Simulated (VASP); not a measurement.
Write the native input for VASP 6.6.1 that does the following.

```yaml
Task: single point
Functional: revPBE
Dispersion: D3(BJ)
Potentials_or_basis: VASP PAW PBE potentials, release 64 (Si, H, O)
Cutoff: 520 eV
k_mesh: 1 × 1 × 1
Occupations: gaussian, width 0.03 eV
Spin: no spin polarisation
Dipole_correction: no
Further_INCAR_settings: LREAL = Auto; ALGO = Normal; EDIFF = 1e-06; NBANDS = 162; NELMDL = -8
```

The structure of Si41H26O8 lies in POSCAR:

```
Si41H26O8
1.0
    7.6805938572      7.6805938572      0.0000000000
   -7.6805938572      7.6805938572      0.0000000000
    0.0000000000      0.0000000000     24.0699000000
Si H O
41 26 8
Direct
    0.7018884100      0.2930048500      0.3595307000
    0.7943866500      0.7030758300      0.3602820000
    0.0452760900      0.9544984800      0.3605728700
    0.2939141500      0.2024098600      0.3601342500
    0.9555575700      0.5464343300      0.3603920100
    0.2017552600      0.7935240900      0.3600047700
    0.4576059100      0.0492877200      0.3605067300
    0.5457527400      0.4544749600      0.3603599900
    0.8713221700      0.3783667000      0.3116990100
    0.8784746800      0.8706616000      0.3109085200
    0.1296717300      0.1189537200      0.3095531400
    0.3781544100      0.3708712100      0.3111385400
    0.1191113700      0.6299405200      0.3085490200
    0.3725561000      0.8788636900      0.3129022800
    0.6192896000      0.1307446300      0.3074629600
    0.6298903300      0.6193148700      0.3096745200
    0.0002839800      0.2499765700      0.2576156100
   -0.0018447900      0.7511295500      0.2495163300
    0.2519706800     -0.0023404100      0.2507771800
    0.4974701400      0.2520546700      0.2492097100
    0.2501970900      0.5001680200      0.2573031100
    0.5000990600      0.7503071400      0.2579992100
    0.7505009000     -0.0000401500      0.2569916700
    0.7510604000      0.4981579000      0.2503073200
    0.8753967900      0.1252704500      0.1993490000
    0.8743957000      0.6244760200      0.1952259000
    0.1253137600      0.8750383600      0.1953866700
    0.3742567400      0.1243034200      0.1952607300
    0.1251306500      0.3750019900      0.1994632500
    0.3753007700      0.6254076100      0.1995661800
    0.6249110800      0.8748036400      0.1994774600
    0.6249540100      0.3752377800      0.1951169900
    0.7500000000      0.2500000000      0.1416250200
    0.7500000000      0.7500000000      0.1416250200
    0.0000000000      0.0000000000      0.1416250200
    0.2500000000      0.2500000000      0.1416250200
    0.0000000000      0.5000000000      0.1416250200
    0.2500000000      0.7500000000      0.1416250200
    0.5000000000      0.0000000000      0.1416250200
    0.5000000000      0.5000000000      0.1416250200
    0.3380571600      0.7606131200      0.4720242500
    0.8266281900      0.3266281900      0.1038641600
    0.6733718100      0.1733718100      0.1038641600
    0.8266281900      0.8266281900      0.1038641600
    0.6733718100      0.6733718100      0.1038641600
    0.0766281900      0.0766281900      0.1038641600
    0.9233718100      0.9233718100      0.1038641600
    0.3266281900      0.3266281900      0.1038641600
    0.1733718100      0.1733718100      0.1038641600
    0.0766281900      0.5766281900      0.1038641600
    0.9233718100      0.4233718100      0.1038641600
    0.3266281900      0.8266281900      0.1038641600
    0.1733718100      0.6733718100      0.1038641600
    0.5766281900      0.0766281900      0.1038641600
    0.4233718100      0.9233718100      0.1038641600
    0.5766281900      0.5766281900      0.1038641600
    0.4233718100      0.4233718100      0.1038641600
    0.7697650700      0.2898268300      0.4494554100
    0.7962175700      0.7884146000      0.4467927400
    0.0557774100      0.0506005100      0.4436118400
    0.3030633900      0.2646935900      0.4503515000
    0.0592781700      0.5551355200      0.4417021800
    0.5730799600      0.0706414800      0.4373089900
    0.5490516700      0.5598740700      0.4414761000
    0.3226313800      0.8792489000      0.5025601400
    0.3261967000      0.6554050100      0.5116140300
    0.4612702700      0.7572283800      0.4444364000
    0.7255735800      0.2364090700      0.4240353500
    0.7447363600      0.7333283300      0.4251174800
    0.0033503900      0.9895541000      0.4259379800
    0.2431569500      0.2288027900      0.4252002900
    0.9929909800      0.5066837900      0.4257264900
    0.2271929600      0.7449639700      0.4250574100
    0.5019241200      0.0219201300      0.4262274100
    0.5053315400      0.4897489400      0.4259830800
```

One way to write it, as run:

INCAR

```
SYSTEM = Si41H26O8
PREC = Accurate ; ENCUT = 520
EDIFF = 1E-6 ; ISMEAR = 0
SIGMA = 0.03 ; LREAL = Auto
LASPH = .TRUE. ; NELM = 120
ALGO = Normal ; ISIF = 2
LWAVE = .FALSE. ; LCHARG = .FALSE.
GGA = RE ; IVDW = 12
NBANDS = 162 ; GGA_COMPAT = .FALSE.
NELMDL = -8
```

KPOINTS

```
regular mesh
0
G
  1 1 1
  0 0 0
```

Potentials or basis: VASP PAW PBE potentials, release 64 (Si, H, O).

The run is started by

```console
$ cat potpaw_PBE.64/Si/POTCAR potpaw_PBE.64/H/POTCAR potpaw_PBE.64/O/POTCAR > POTCAR
$ mpirun -np 1 vasp_gam > vasp.out
```

Results of the run:

The largest force is 0.320 eV/Å, the band gap on the k mesh is 1.39 eV and the dispersion energy per atom is -0.290 eV.

Caveat: the k points lie up to 0.58 Å⁻¹ apart; there is no dipole correction, which matters where the two faces differ; the PAW data sets were made with another functional, which shifts forces and pressure a little.

Run time: 32 min on 1 thread of Oxide Virtual Turin-like Processor, on a shared host, peak memory 2 GiB.
